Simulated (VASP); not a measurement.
# Nb (Im-3m) in VASP: further runs, part 2 of 2

VASP 6.6.1. Earlier steps stand in the parts before.

### Step 3. Single point, r2SCAN

Contents of POSCAR:

```
Nb
1.0
   -1.6576404705      1.6576404705      1.6576404705
    1.6576404705     -1.6576404705      1.6576404705
    1.6576404705      1.6576404705     -1.6576404705
Nb
1
Direct
    0.0000000000      0.0000000000      0.0000000000
```

Contents of INCAR.step1:

```
SYSTEM = Nb
ALGO = Normal ; EDIFF = 1E-5
ENCUT = 550 ; GGA = PE
GGA_COMPAT = .False. ; ISMEAR = 0
LASPH = .True. ; LCHARG = .False.
LREAL = .False. ; LWAVE = .True.
NBANDS = 12 ; NELM = 120
PREC = Accurate ; SIGMA = 0.05
```

Contents of INCAR.step2:

```
SYSTEM = Nb
ALGO = Normal ; EDIFF = 1E-6
ENCUT = 550 ; GGA_COMPAT = .False.
ISIF = 2 ; ISMEAR = 0
ISTART = 1 ; LASPH = .True.
LCHARG = .False. ; LMIXTAU = .True.
LREAL = .False. ; LWAVE = .False.
METAGGA = R2SCAN ; NBANDS = 12
NELM = 120 ; PREC = Accurate
SIGMA = 0.05
```

Contents of KPOINTS:

```
k-points
0
Gamma
  18 18 18
  0 0 0
```

Potentials or basis: VASP PAW PBE potentials, release 64 (Nb_sv).

Started as:

```bash
> cat potpaw_PBE.64/Nb_sv/POTCAR > POTCAR
> cp INCAR.step1 INCAR
> mpirun -np 1 vasp_std > vasp.out
> cp INCAR.step2 INCAR
> mpirun -np 1 vasp_std > vasp.out
```

OUTCAR:

```text
SYSTEM = Nb
   EDIFF = 1E-6
   ENCUT = 550
   ISIF = 2
   ISMEAR = 0
   ISTART = 1
   LASPH = .True.
   LREAL = .False.
   METAGGA = R2SCAN
   NELM = 120
   PREC = Accurate

 ion  position               nearest neighbor table
   1  0.000  0.000  0.000-

  LATTYP: Found a body centered cubic cell.
 ALAT       =     3.3152809410

  Lattice vectors:

 A1 = (  -1.6576404705,   1.6576404705,   1.6576404705)
 A2 = (   1.6576404705,  -1.6576404705,   1.6576404705)
 A3 = (   1.6576404705,   1.6576404705,  -1.6576404705)

Analysis of symmetry for initial positions (statically):
=====================================================================
 Subroutine PRICEL returns:
 Original cell was already a primitive cell.

 Routine SETGRP: Setting up the symmetry group for a
 body centered cubic supercell.

 Subroutine GETGRP returns: Found 48 space group operations
 (whereof 48 operations were pure point group operations)
 out of a pool of 48 trial point group operations.

The static configuration has the point symmetry O_h .

Analysis of symmetry for dynamics (positions and initial velocities):
=====================================================================
 Subroutine PRICEL returns:
 Original cell was already a primitive cell.

 Routine SETGRP: Setting up the symmetry group for a
 body centered cubic supercell.

 Subroutine GETGRP returns: Found 48 space group operations
 (whereof 48 operations were pure point group operations)
 out of a pool of 48 trial point group operations.

The dynamic configuration has the point symmetry O_h .

 Subroutine INISYM returns: Found 48 space group operations
 (whereof 48 operations are pure point group operations),
 and found     1 'primitive' translations

----------------------------------------------------------------------------------------

                                     Primitive cell

  volume of cell :      18.2193
[... 113 lines left out ...]
   LHFCALC =     F    Hartree Fock is set to
   AEXX    =    0.0000 exact exchange contribution
   IVDW    =     0    specifies the selected vdW correction
   LEPSILON=     F    determine dielectric tensor
   LRPA    =     F    only Hartree local field effects (RPA)
 non-spin polarized calculation
 Gauss-broadening in eV      SIGMA  =   0.05
  energy-cutoff  :      550.00
  volume of cell :       18.22
 maximum number of plane-waves:       555
 NGX is ok and might be reduce to    24

 number of electron      12.9999999 magnetization

 Free energy of the ion-electron system (eV)
  ---------------------------------------------------
  ext. energy  EPLUGINS =         0.00000000
  ---------------------------------------------------
  free energy    TOTEN  =       -24.84179168 eV

  energy without entropy =      -24.83923360  energy(sigma->0) =      -24.84051264

 E-fermi :  10.9464     XC(G=0): -13.5608

 val. band max:       10.9434646266   @ k =  -0.2222   0.2222   0.1111
 cond. band min:      10.9505876181   @ k =   0.1111   0.0556   0.0000
 fundamental gap:      0.0071229914
 Fermi energy:        10.9463760922

 k-point     1 :       0.0000    0.0000    0.0000
  band No.  band energies     occupation
      1     -45.1979      2.00000
      2     -19.7619      2.00000
      3     -19.7619      2.00000
      4     -19.7619      2.00000
      5       4.7071      2.00000
      6      11.4215      0.00000
      7      11.4215      0.00000
      8      11.4215      0.00000
      9      14.5080      0.00000
     10      14.5080      0.00000
     11      25.8217      0.00000
     12      25.8217      0.00000
[... 331 lines left out ...]
 k-point    24 :       0.3889    0.1111    0.0000
  band No.  band energies     occupation
      1     -44.9409      2.00000
      2     -21.0725      2.00000
      3     -20.2391      2.00000
      4     -19.8349      2.00000
      5       7.5166      2.00000
      6       9.4306      2.00000
      7      12.0296      0.00000
      8      14.3525      0.00000
      9      15.4665      0.00000
     10      17.9004      0.00000
     11      23.3869      0.00000
     12      24.0619      0.00000

 [... further k-points ...]

------------------------ aborting loop because EDIFF is reached ----------------------------------------

  FORCE on cell =-STRESS in cart. coord.  units (eV):
  Direction    XX          YY          ZZ          XY          YZ          ZX
  --------------------------------------------------------------------------------------
  -------------------------------------------------------------------------------------
  Total       -0.2012937     -0.2012937     -0.2012937      0.0000000      0.0000000      0.0000000
  in kB      -17.7014878    -17.7014878    -17.7014878      0.0000000      0.0000000      0.0000000
  external PRESSURE =     -17.7014878 kB  Pullay stress =       0.0000000 kB

 VOLUME and BASIS-vectors are now :
 -----------------------------------------------------------------------------
  energy-cutoff  :      550.00
  volume of cell :       18.22
      direct lattice vectors                 reciprocal lattice vectors
    -1.657640471  1.657640471  1.657640471     0.000000000  0.301633562  0.301633562
     1.657640471 -1.657640471  1.657640471     0.301633562  0.000000000  0.301633562
     1.657640471  1.657640471 -1.657640471     0.301633562  0.301633562  0.000000000

 POSITION                                       TOTAL-FORCE (eV/Angst)
 -----------------------------------------------------------------------------------
      0.00000      0.00000      0.00000        -0.000000      0.000000      0.000000
 -----------------------------------------------------------------------------------
    total drift:                                0.000000      0.000000      0.000000

  FREE ENERGIE OF THE ION-ELECTRON SYSTEM (eV)
  ---------------------------------------------------
  free  energy   TOTEN  =       -24.8417916821 eV

  energy  without entropy=      -24.8392336040  energy(sigma->0) =      -24.84051264
```

OSZICAR.step1:

```text
N       E                     dE             d eps       ncg     rms          rms(c)
DAV:   1     0.120778976824E+03    0.12078E+03   -0.74925E+03  4688   0.112E+03
DAV:   2    -0.558333445782E+01   -0.12636E+03   -0.12153E+03  5056   0.397E+02
DAV:   3    -0.103368147746E+02   -0.47535E+01   -0.45491E+01  6776   0.682E+01
DAV:   4    -0.106401480741E+02   -0.30333E+00   -0.30128E+00  6660   0.154E+01
DAV:   5    -0.106509724923E+02   -0.10824E-01   -0.10821E-01  6744   0.248E+00    0.698E+00
DAV:   6    -0.102555163728E+02    0.39546E+00   -0.60459E-01  7552   0.992E+00    0.244E+00
DAV:   7    -0.102107447763E+02    0.44772E-01   -0.18285E-01  7748   0.544E+00    0.956E-01
DAV:   8    -0.102161590827E+02   -0.54143E-02   -0.12006E-02  5600   0.143E+00    0.691E-02
DAV:   9    -0.102162061644E+02   -0.47082E-04   -0.11657E-03  7684   0.377E-01    0.418E-02
DAV:  10    -0.102162215718E+02   -0.15407E-04   -0.26120E-05  5036   0.683E-02    0.157E-02
DAV:  11    -0.102162147829E+02    0.67889E-05   -0.40424E-06  3484   0.368E-02
   1 F= -.10216215E+02 E0= -.10215082E+02  d E =-.226568E-02
```

Wall time 95 s (1 thread of Intel Xeon 8481C, shared host); peak memory 0.18 GiB.

Results:

```yaml
Free_energy: -24.8418 eV
Pressure: -1.8 GPa
Band_gap_on_the_k_mesh: zero (an odd number of electrons rules out a gap without spin polarisation)
```

Caveat: the PAW data sets were made with another functional, which shifts forces and pressure a little.

### Step 4. Single point, r2SCAN (18.02 Å³/atom)

This run uses another cell than the first one, of 18.02 Å³/atom.

Contents of POSCAR:

```
Nb
1.0
   -1.6515237445      1.6515237445      1.6515237445
    1.6515237445     -1.6515237445      1.6515237445
    1.6515237445      1.6515237445     -1.6515237445
Nb
1
Direct
    0.0000000000      0.0000000000      0.0000000000
```

Contents of INCAR.step1:

```
PREC = Accurate
ENCUT = 550
ISMEAR = 0
SIGMA = 0.05
LREAL = F
LASPH = T
NELM = 120
NBANDS = 12
GGA = PE
ALGO = Normal
EDIFF = 1E-5
LWAVE = T
LCHARG = F
GGA_COMPAT = F
```

Contents of INCAR.step2:

```
PREC = Accurate
ENCUT = 550
EDIFF = 1E-6
ISMEAR = 0
SIGMA = 0.05
LREAL = F
LASPH = T
NELM = 120
ALGO = Normal
ISIF = 2
LWAVE = F
LCHARG = T
METAGGA = R2SCAN
LMIXTAU = T
LELF = T
LVHAR = T
NBANDS = 12
ISTART = 1
GGA_COMPAT = F
```

Contents of KPOINTS:

```
Automatic mesh
0
Gamma
  18 18 18
```

Potentials or basis: VASP PAW PBE potentials, release 64 (Nb_sv).

Started as:

```bash
> cat potpaw_PBE.64/Nb_sv/POTCAR > POTCAR
> cp INCAR.step1 INCAR
> mpirun -np 1 vasp_std > vasp.out
> cp INCAR.step2 INCAR
> mpirun -np 1 vasp_std > vasp.out
```

OUTCAR:

```text
PREC = Accurate
   ENCUT = 550
   EDIFF = 1E-6
   ISMEAR = 0
   LREAL = F
   LASPH = T
   NELM = 120
   ISIF = 2
   METAGGA = R2SCAN
   ISTART = 1

 ion  position               nearest neighbor table
   1  0.000  0.000  0.000-

  LATTYP: Found a body centered cubic cell.
 ALAT       =     3.3030474890

  Lattice vectors:

 A1 = (  -1.6515237445,   1.6515237445,   1.6515237445)
 A2 = (   1.6515237445,  -1.6515237445,   1.6515237445)
 A3 = (   1.6515237445,   1.6515237445,  -1.6515237445)

Analysis of symmetry for initial positions (statically):
=====================================================================
 Subroutine PRICEL returns:
 Original cell was already a primitive cell.

 Routine SETGRP: Setting up the symmetry group for a
 body centered cubic supercell.

 Subroutine GETGRP returns: Found 48 space group operations
 (whereof 48 operations were pure point group operations)
 out of a pool of 48 trial point group operations.

The static configuration has the point symmetry O_h .

Analysis of symmetry for dynamics (positions and initial velocities):
=====================================================================
 Subroutine PRICEL returns:
 Original cell was already a primitive cell.

 Routine SETGRP: Setting up the symmetry group for a
 body centered cubic supercell.

 Subroutine GETGRP returns: Found 48 space group operations
 (whereof 48 operations were pure point group operations)
 out of a pool of 48 trial point group operations.

The dynamic configuration has the point symmetry O_h .

 Subroutine INISYM returns: Found 48 space group operations
 (whereof 48 operations are pure point group operations),
 and found     1 'primitive' translations

----------------------------------------------------------------------------------------

[... 114 lines left out ...]
   LORBIT       =      0    0 simple, 1 ext, 2 COOP (PROOUT), +10 PAW based schemes
   METAGGA = R2SCAN    functional components
   LHFCALC =     F    Hartree Fock is set to
   AEXX    =    0.0000 exact exchange contribution
   IVDW    =     0    specifies the selected vdW correction
   LEPSILON=     F    determine dielectric tensor
   LRPA    =     F    only Hartree local field effects (RPA)
 non-spin polarized calculation
 Gauss-broadening in eV      SIGMA  =   0.05
  energy-cutoff  :      550.00
  volume of cell :       18.02
 maximum number of plane-waves:       543
 NGX is ok and might be reduce to    24

 number of electron      13.0000000 magnetization

 Free energy of the ion-electron system (eV)
  ---------------------------------------------------
  ext. energy  EPLUGINS =         0.00000000
  ---------------------------------------------------
  free energy    TOTEN  =       -24.84287121 eV

  energy without entropy =      -24.84035960  energy(sigma->0) =      -24.84161540

 E-fermi :  11.1005     XC(G=0): -13.6250

 val. band max:       11.0976871172   @ k =  -0.1667   0.2222   0.0556
 cond. band min:      11.1007289862   @ k =   0.2778   0.0556  -0.0000
 fundamental gap:      0.0030418691
 Fermi energy:        11.1005336622

 k-point     1 :       0.0000    0.0000    0.0000
  band No.  band energies     occupation
      1     -45.0269      2.00000
      2     -19.5664      2.00000
      3     -19.5664      2.00000
      4     -19.5664      2.00000
      5       4.8430      2.00000
      6      11.5735      0.00000
      7      11.5735      0.00000
      8      11.5735      0.00000
      9      14.6969      0.00000
     10      14.6969      0.00000
     11      26.0076      0.00000
     12      26.0076      0.00000
[... 331 lines left out ...]
 k-point    24 :       0.3889    0.1111    0.0000
  band No.  band energies     occupation
      1     -44.7582      2.00000
      2     -20.9230      2.00000
      3     -20.0597      2.00000
      4     -19.6425      2.00000
      5       7.6311      2.00000
      6       9.5550      2.00000
      7      12.2194      0.00000
      8      14.5448      0.00000
      9      15.6787      0.00000
     10      18.1511      0.00000
     11      23.6795      0.00000
     12      24.3013      0.00000

 [... further k-points ...]

------------------------ aborting loop because EDIFF is reached ----------------------------------------

  FORCE on cell =-STRESS in cart. coord.  units (eV):
  Direction    XX          YY          ZZ          XY          YZ          ZX
  --------------------------------------------------------------------------------------
  -------------------------------------------------------------------------------------
  Total        0.0098887      0.0098887      0.0098887     -0.0000000      0.0000000      0.0000000
  in kB        0.8792974      0.8792974      0.8792974     -0.0000000      0.0000000      0.0000000
  external PRESSURE =       0.8792974 kB  Pullay stress =       0.0000000 kB

 VOLUME and BASIS-vectors are now :
 -----------------------------------------------------------------------------
  energy-cutoff  :      550.00
  volume of cell :       18.02
      direct lattice vectors                 reciprocal lattice vectors
    -1.651523744  1.651523744  1.651523744     0.000000000  0.302750718  0.302750718
     1.651523744 -1.651523744  1.651523744     0.302750718  0.000000000  0.302750718
     1.651523744  1.651523744 -1.651523744     0.302750718  0.302750718  0.000000000

 POSITION                                       TOTAL-FORCE (eV/Angst)
 -----------------------------------------------------------------------------------
      0.00000      0.00000      0.00000        -0.000000     -0.000000      0.000000
 -----------------------------------------------------------------------------------
    total drift:                                0.000000      0.000000     -0.000000

  FREE ENERGIE OF THE ION-ELECTRON SYSTEM (eV)
  ---------------------------------------------------
  free  energy   TOTEN  =       -24.8428712067 eV

  energy  without entropy=      -24.8403595960  energy(sigma->0) =      -24.84161540
```

OUTCAR.step1:

```text
PREC = Accurate
   ENCUT = 550
   ISMEAR = 0
   LREAL = F
   LASPH = T
[... 576 lines left out ...]

 POSITION                                       TOTAL-FORCE (eV/Angst)
 -----------------------------------------------------------------------------------
      0.00000      0.00000      0.00000         0.000000      0.000000      0.000000
 -----------------------------------------------------------------------------------
    total drift:                               -0.000000      0.000000      0.000000

  FREE ENERGIE OF THE ION-ELECTRON SYSTEM (eV)
  ---------------------------------------------------
  free  energy   TOTEN  =       -10.2162366468 eV

  energy  without entropy=      -10.2142043626  energy(sigma->0) =      -10.21522050
```

OSZICAR.step1:

```text
N       E                     dE             d eps       ncg     rms          rms(c)
DAV:   1     0.123334958788E+03    0.12333E+03   -0.75281E+03  4680   0.113E+03
DAV:   2    -0.536048422995E+01   -0.12870E+03   -0.12378E+03  4972   0.401E+02
DAV:   3    -0.103129272293E+02   -0.49524E+01   -0.47087E+01  6724   0.688E+01
DAV:   4    -0.106278068491E+02   -0.31488E+00   -0.31222E+00  6652   0.157E+01
DAV:   5    -0.106401997879E+02   -0.12393E-01   -0.12386E-01  6760   0.258E+00    0.709E+00
DAV:   6    -0.102537125825E+02    0.38649E+00   -0.59304E-01  7520   0.985E+00    0.249E+00
DAV:   7    -0.102106105697E+02    0.43102E-01   -0.18025E-01  7748   0.542E+00    0.952E-01
DAV:   8    -0.102161760841E+02   -0.55655E-02   -0.12195E-02  5624   0.145E+00    0.558E-02
DAV:   9    -0.102162271328E+02   -0.51049E-04   -0.11013E-03  7692   0.342E-01    0.435E-02
DAV:  10    -0.102162437909E+02   -0.16658E-04   -0.25071E-05  4812   0.680E-02    0.168E-02
DAV:  11    -0.102162366468E+02    0.71440E-05   -0.44566E-06  3644   0.394E-02
   1 F= -.10216237E+02 E0= -.10215221E+02  d E =-.203228E-02
```

It took 69 s on 1 thread of Intel Xeon 8481C, shared host; peak memory 0.18 GiB.

What came out:

```
Free energy            : -24.8429 eV
Pressure               : 0.1 GPa
Band gap on the k mesh : zero (an odd number of electrons rules out a gap without spin polarisation)
```

Levels at points of the mesh, in eV from the Fermi level:
| k point | band 2 | band 3 | band 4 | band 5 | band 6 | band 7 | band 8 | band 9 | band 10 | band 11 |
| --- | --- | --- | --- | --- | --- | --- | --- | --- | --- | --- |
| (0.00, 0.00, 0.00) | -30.67 | -30.67 | -30.67 | -6.26 | 0.47 | 0.47 | 0.47 | 3.60 | 3.60 | 14.91 |
| (0.50, 0.00, 0.00) | -32.11 | -31.12 | -30.68 | -3.87 | -1.68 | 2.28 | 3.61 | 4.34 | 6.68 | 12.19 |
| (0.50, 0.50, 0.50) | -31.65 | -31.65 | -31.65 | -3.85 | -3.85 | 5.89 | 5.89 | 5.89 | 9.55 | 9.55 |

Caveat: the PAW data sets were made with another functional, which shifts forces and pressure a little.

### Step 5. Summary

```csv
level,cell,k mesh,cutoff (eV),gap on the mesh (eV),pressure (GPa)
PBE,"a = 2.871 Å, angles 109.5°, 1 atom",8 × 8 × 8,500,none,-0.7
r2SCAN,"a = 2.871 Å, angles 109.5°, 1 atom",18 × 18 × 18,550,none,-1.8
r2SCAN,"a = 2.861 Å, angles 109.5°, 1 atom",18 × 18 × 18,550,none,0.1
```

Alike in all rows: task single point; potentials or basis VASP PAW PBE potentials, release 64 (Nb_sv); no spin polarisation; smearing gaussian 0.05 eV.

Caveats: the PAW data sets were made with another functional, which shifts forces and pressure a little (at least some runs).

Total energies depend on the potentials used, so only differences within one code and one set of settings carry meaning.

The gap in the log of VASP goes by the Fermi energy; the results here count the filled bands.